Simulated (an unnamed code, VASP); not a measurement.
## Two plane-wave programs on V2Br

```
CELL_PARAMETERS angstrom
3.81684 0.00000 0.00000
-1.90842 3.30548 0.00000
0.00000 0.00000 4.12118
ATOMIC_POSITIONS crystal
V 0.33333 0.66667 0.50000
V 0.66667 0.33333 0.50000
Br 0.00000 0.00000 0.00000
```

Alike in both runs: task single point; functional PBE; k mesh 6 × 6 × 4; occupations gaussian, width 0.1 eV; collinear spin.

```csv
,VASP,unnamed code
version,VASP 6.6.1,unnamed code
potentials or method,"VASP PAW PBE potentials, release 64 (V_sv, Br)","scalar-relativistic, plane waves, PAW"
plane-wave cutoff (eV),520,420
valence electrons in the cell,33,33
```

VASP gave:

* gap on the k mesh at the Fermi level (eV): none
* pressure (GPa): 5.2
* traceless stress, the component that is largest in VASP (GPa): -5.86
* net moment per atom (μB): 0.00

Task: Which values does the unnamed code return?

Result: gap on the k mesh at the Fermi level (eV): none; pressure (GPa): 4.8; traceless stress, the component that is largest in VASP (GPa): -5.46; net moment per atom (μB): 0.00.

A gap of «none» marks a metal or a gap that the smearing closes. The functional is the same, so the differences come from potentials, cutoffs and numerics. The unnamed code's warnings: seeded moment not kept.

The k mesh is coarse, so the values compare programs but aren't converged.

How long it took:

|  | VASP | unnamed code |
| --- | --- | --- |
| wall time | not given | 6.7 s |
| run on | 1 core | 1 thread |
| processor | Intel Xeon 8259CL | Arm Neoverse V2 |
| launch command | `mpirun -np 1 vasp_std > vasp.out` | `dft run input.yaml --threads 1 --pin off --max-ram 2560MiB --backend cpu --events-out ev --progress --plain --runs-dir out` |

Each time is that of a single run on a host shared with other jobs, which can slow it. A time includes anything else that the run computed. The unnamed code was a development build.
